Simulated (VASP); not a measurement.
# C in VASP: relaxation of cell and atoms with LDA

Aim: the relaxation of cell and atoms of C with LDA.

All numbers are computed with VASP 6.6.1; they aren't measurements. Logs are shortened: lines on timing, memory, paths and dates and some standing lists are left out, and cuts for length are marked.

## 1. The cell of the first run

The typed cell holds 2 atoms: a = 2.181 Å, b = 2.181 Å, c = 2.181 Å, α = 120.00°, β = 120.00°, γ = 90.00°.

## 2. Relaxation of cell and atoms, LDA, target pressure 390 GPa, at which the enthalpy is minimised

Input file INCAR:

```
  ALGO = Normal
  EDIFF = 1E-6
  EDIFFG = -0.005
  ENCUT = 600
  IBRION = 2
  ISIF = 3
  ISMEAR = -1
  LASPH = T
  LCHARG = F
  LREAL = F
  LWAVE = F
  NELM = 80
  NSW = 32
  PREC = Accurate
  PSTRESS = 3900.0
  SIGMA = 0.1
```

Input file KPOINTS:

```
k-points
0
Gamma
  27 27 27
```

Input file POSCAR:

```
C
1.0
   -1.0903616157      1.0903616157      1.5418746386
    1.0903616157     -1.0903616157      1.5418746386
    1.0903616157      1.0903616157     -1.5418746386
C
2
Direct
   -0.3750000000     -0.1250000000     -0.2500000000
    0.3750000000      0.1250000000      0.2500000000
```

Potentials or basis: VASP PAW LDA potentials, release 64 (C).

Started as:

```
> cat potpaw_LDA.64/C/POTCAR > POTCAR
> mpirun -np 1 vasp_std > vasp.out
```

OUTCAR:

```text
EDIFF = 1E-6
   EDIFFG = -0.005
   ENCUT = 600
   IBRION = 2
   ISIF = 3
   ISMEAR = -1
   LASPH = T
   LREAL = F
   NELM = 80
   NSW = 32
   PREC = Accurate
   PSTRESS = 3900.0

 ion  position               nearest neighbor table
   1  0.625  0.875  0.750-   2 1.34   2 1.34   2 1.34   2 1.34
   2  0.375  0.125  0.250-   1 1.34   1 1.34   1 1.34   1 1.34

  LATTYP: Found a body centered tetragonal cell.
 ALAT       =     2.1807232314
 C/A-ratio  =     1.4140947521

  Lattice vectors:

 A1 = (  -1.0903616157,   1.0903616157,   1.5418746386)
 A2 = (   1.0903616157,  -1.0903616157,   1.5418746386)
 A3 = (   1.0903616157,   1.0903616157,  -1.5418746386)

Analysis of symmetry for initial positions (statically):
=====================================================================
 Subroutine PRICEL returns:
 Original cell was already a primitive cell.

 Routine SETGRP: Setting up the symmetry group for a
 body centered tetragonal supercell.

 Subroutine GETGRP returns: Found 16 space group operations
 (whereof  4 operations were pure point group operations)
 out of a pool of 16 trial point group operations.

The static configuration has the point symmetry C_2h.
 The point group associated with its full space group is D_4h.

Analysis of symmetry for dynamics (positions and initial velocities):
=====================================================================
 Subroutine PRICEL returns:
 Original cell was already a primitive cell.

 Routine SETGRP: Setting up the symmetry group for a
 body centered tetragonal supercell.

 Subroutine GETGRP returns: Found 16 space group operations
 (whereof  4 operations were pure point group operations)
 out of a pool of 16 trial point group operations.

The dynamic configuration has the point symmetry C_2h.
 The point group associated with its full space group is D_4h.

 Subroutine INISYM returns: Found 16 space group operations
 (whereof  4 operations are pure point group operations),
 and found     1 'primitive' translations

----------------------------------------------------------------------------------------

                                     Primitive cell

  volume of cell :       7.3325

  direct lattice vectors                    reciprocal lattice vectors
    -1.090361616  1.090361616  1.541874639     0.000000000  0.458563464  0.324280579
     1.090361616 -1.090361616  1.541874639     0.458563464  0.000000000  0.324280579
     1.090361616  1.090361616 -1.541874639     0.458563464  0.458563464  0.000000000

  length of vectors
     2.180631630  2.180631630  2.180631630     0.561638981  0.561638981  0.648506671

  position of ions in fractional coordinates (direct lattice)
     0.625000000  0.875000000  0.750000000
     0.375000000  0.125000000  0.250000000

  ion indices of the primitive-cell ions
   primitive index   ion index
                 1           1
                 2           2

----------------------------------------------------------------------------------------

 KPOINTS: k-points

Automatic generation of k-mesh.
 Grid dimensions read from file:
 generate k-points for:   27   27   27

 Generating k-lattice:

  Cartesian coordinates                     Fractional coordinates (reciprocal lattice)
     0.000000000  0.016983832  0.012010392     0.037037037  0.000000000 -0.000000000
     0.016983832  0.000000000  0.012010392     0.000000000  0.037037037 -0.000000000
     0.016983832  0.016983832  0.000000000     0.000000000  0.000000000  0.037037037

  Length of vectors
     0.020801444  0.020801444  0.024018766

  Shift w.r.t. Gamma in fractional coordinates (k-lattice)
     0.000000000  0.000000000  0.000000000

 Subroutine IBZKPT returns following result:
 ===========================================

 Found   1470 irreducible k-points:

 Following reciprocal coordinates:
            Coordinates               Weight
  0.000000  0.000000  0.000000      1.000000
  0.037037 -0.000000  0.000000      8.000000
  0.074074 -0.000000  0.000000      8.000000
  0.111111  0.000000  0.000000      8.000000
  0.148148  0.000000 -0.000000      8.000000
  0.185185  0.000000  0.000000      8.000000
[... 16 lines left out ...]
  0.333333  0.037037  0.000000     16.000000
  0.370370  0.037037 -0.000000     16.000000
 [... further k-points ...]
   k-points           NKPTS =   1470   k-points in BZ     NKDIM =   1470   number of bands    NBANDS=      8
   number of dos      NEDOS =    301   number of ions     NIONS =      2
   total plane-waves  NPLWV =   5832
   dimension x,y,z NGX =    18 NGY =   18 NGZ =   18
   dimension x,y,z NGXF=    36 NGYF=   36 NGZF=   36
   ions per type =               2
   NGX,Y,Z   is equivalent  to a cutoff of  13.72, 13.72, 13.72 a.u.
   NGXF,Y,Z  is equivalent  to a cutoff of  27.45, 27.45, 27.45 a.u.
 SYSTEM =  unknown system
   PREC   = accura    normal or accurate (medium, high low for compatibility)
   ISTART =      0    job   : 0-new  1-cont  2-samecut
   ICHARG =      2    charge: 1-file 2-atom 10-const
   ISPIN  =      1    spin polarized calculation?
   LNONCOLLINEAR =      F non collinear calculations
   LSORBIT =      F    spin-orbit coupling
   LASPH  =      T    aspherical Exc in radial PAW
   ENCUT  =  600.0 eV  44.10 Ry    6.64 a.u.   4.36  4.36  4.36*2*pi/ulx,y,z
   NELM   =     80;   NELMIN=  2; NELMDL= -5     # of ELM steps
   EDIFF  = 0.1E-05   stopping-criterion for ELM
   LREAL  =      F    real-space projection
   EDIFFG = -.5E-02   stopping-criterion for IOM
   NSW    =     32    number of steps for IOM
   IBRION =      2    ionic relax: 0-MD 1-quasi-New 2-CG
   NFREE  =      1    steps in history (QN), initial steepest desc. (CG)
   ISIF   =      3    stress and relaxation
   ISYM   =      2    0-nonsym 1-usesym 2-fastsym
   POTIM  = 0.5000    time-step for ionic-motion
   TEBEG  =    0.0;   TEEND  =   0.0 temperature during run
   PSTRESS= 3900.0 pullay stress
   NELECT =       8.0000    total number of electrons
   NUPDOWN=      -1.0000    fix difference up-down
   EMIN   =  10.00;   EMAX   =-10.00  energy-range for DOS
   EFERMI =   0.00;   METHOD = LEGACY
   ISMEAR =    -1;   SIGMA  =   0.10  broadening in eV -4-tet -1-fermi 0-gaus
   EFERMI_NEDOS =   21; number of points for ismear=-14 and -15
   IALGO  =     38    algorithm
   IMIX   =      4    mixing-type and parameters
     AMIX     =   0.40;   BMIX     =  1.00
     AMIX_MAG =   1.60;   BMIX_MAG =  1.00
  volume/ion in A,a.u.               =       3.67        24.74
  Fermi-wavevector in a.u.,A,eV,Ry     =   1.685342  3.184835 38.645695  2.840378
  Thomas-Fermi vector in A             =   2.768203
   LORBIT       =      0    0 simple, 1 ext, 2 COOP (PROOUT), +10 PAW based schemes
   GGA     = CA    functional components
   LHFCALC =     F    Hartree Fock is set to
   AEXX    =    0.0000 exact exchange contribution
   IVDW    =     0    specifies the selected vdW correction
   LEPSILON=     F    determine dielectric tensor
   LRPA    =     F    only Hartree local field effects (RPA)
 conjugate gradient relaxation of ions
 non-spin polarized calculation
  energy-cutoff  :      600.00
  volume of cell :        7.33
 maximum number of plane-waves:       262
 NGX is ok and might be reduce to    18

--------------------------------------- Ionic step        1  -------------------------------------------

 number of electron       7.9999999 magnetization

 Free energy of the ion-electron system (eV)
  ---------------------------------------------------
  ext. energy  EPLUGINS =         0.00000000
  ---------------------------------------------------
  free energy    TOTEN  =       -16.89487273 eV

  energy without entropy =      -16.89487273  energy(sigma->0) =      -16.89487273

------------------------ aborting loop because EDIFF is reached ----------------------------------------

  FORCE on cell =-STRESS in cart. coord.  units (eV):
  Direction    XX          YY          ZZ          XY          YZ          ZX
  --------------------------------------------------------------------------------------
  -------------------------------------------------------------------------------------
  Total       17.9418047     17.9418047     17.9470455     -0.0000000      0.0000000      0.0000000
  in kB     3920.3653476   3920.3653476   3921.5104878     -0.0000000      0.0000000      0.0000000
  external PRESSURE =      20.7470610 kB  Pullay stress =    3900.0000000 kB
[... 61 lines left out ...]
  enthalpy is  TOTEN    =         0.9548238906 eV   P V=       17.9715197281

--------------------------------------- Ionic step        3  -------------------------------------------

 number of electron       7.9999999 magnetization

 Free energy of the ion-electron system (eV)
  ---------------------------------------------------
  ext. energy  EPLUGINS =         0.00000000
  ---------------------------------------------------
  free energy    TOTEN  =       -16.91792938 eV

  energy without entropy =      -16.91792938  energy(sigma->0) =      -16.91792938

 E-fermi :  18.9430     XC(G=0): -15.7286

 val. band max:       17.2071449411   @ k =   0.0000   0.0000   0.0000
 cond. band min:      22.5176186305   @ k =  -0.4074  -0.4074   0.4074
 fundamental gap:      5.3104736894
 Fermi energy:        18.9429545109

 k-point     1 :       0.0000    0.0000    0.0000
  band No.  band energies     occupation
      1     -10.8328      2.00000
      2      17.2059      2.00000
      3      17.2059      2.00000
      4      17.2071      2.00000
      5      23.9978      0.00000
      6      23.9986      0.00000
      7      23.9986      0.00000
      8      41.7744      0.00000
[... 243 lines left out ...]
 k-point    24 :       0.3704    0.0370   -0.0000
  band No.  band energies     occupation
      1      -5.5494      2.00000
      2       2.4920      2.00000
      3      12.9882      2.00000
      4      13.6061      2.00000
      5      27.4086      0.00000
      6      27.7220      0.00000
      7      32.2619      0.00000
      8      36.9001      0.00000

 [... further k-points ...]
[... 5 lines left out ...]
  --------------------------------------------------------------------------------------
  -------------------------------------------------------------------------------------
  Total       17.8704994     17.8704994     17.8742608      0.0000000     -0.0000000      0.0000000
  in kB     3899.7605050   3899.7605050   3900.5813450      0.0000000     -0.0000000      0.0000000
  external PRESSURE =       0.0341184 kB  Pullay stress =    3900.0000000 kB
[... 17 lines left out ...]
  FREE ENERGIE OF THE ION-ELECTRON SYSTEM (eV)
  ---------------------------------------------------
  free  energy   TOTEN  =       -16.9179293761 eV

  energy  without entropy=      -16.9179293760  energy(sigma->0) =      -16.91792938

  enthalpy is  TOTEN    =         0.9536674692 eV   P V=       17.8715968453

 reached required accuracy - stopping structural energy minimisation
```

It took 67 s on 1 thread of AMD EPYC 9R45 (Zen 5), shared host; peak memory 0.16 GiB.

Results:

| Property | Result |
| --- | --- |
| Free energy | -16.9179 eV |
| Relaxed volume | 3.67 Å³/atom |
| Relaxed cell | a = 2.182 Å, b = 2.182 Å, c = 2.182 Å, α = 120.00°, β = 120.00°, γ = 90.00° |
| Space group after relaxing (to 0.1 Å) | Fd-3m (No. 227) |
| Energy change on relaxing (the run minimises the enthalpy) | -11.5 meV/atom |
| Ionic steps | 3 |
| Pressure after relaxing | 390.0 GPa |
| Band gap on the k mesh | 5.31 eV (least direct gap 6.79 eV) |

Step by step:
| step | energy change (eV) | largest force (eV/Å) | pressure (GPa) | volume (Å³) |
| --- | --- | --- | --- | --- |
| 1 | 0.0000 | 0.0000 | 392.07 | 7.33 |
| 2 | -0.1218 | 0.0000 | 380.99 | 7.38 |
| 3 | -0.0231 | 0.0000 | 390.00 | 7.34 |

Final structure:
```
C
1.0
    -1.09082    1.09082    1.54256
     1.09082   -1.09082    1.54256
     1.09082    1.09082   -1.54256
C
2
Direct
  0.62500 0.87500 0.75000
  0.37500 0.12500 0.25000
```

Caveat: the cell is relaxed towards a set pressure, so the run minimises the enthalpy, not the energy. A k mesh can miss the band edges.
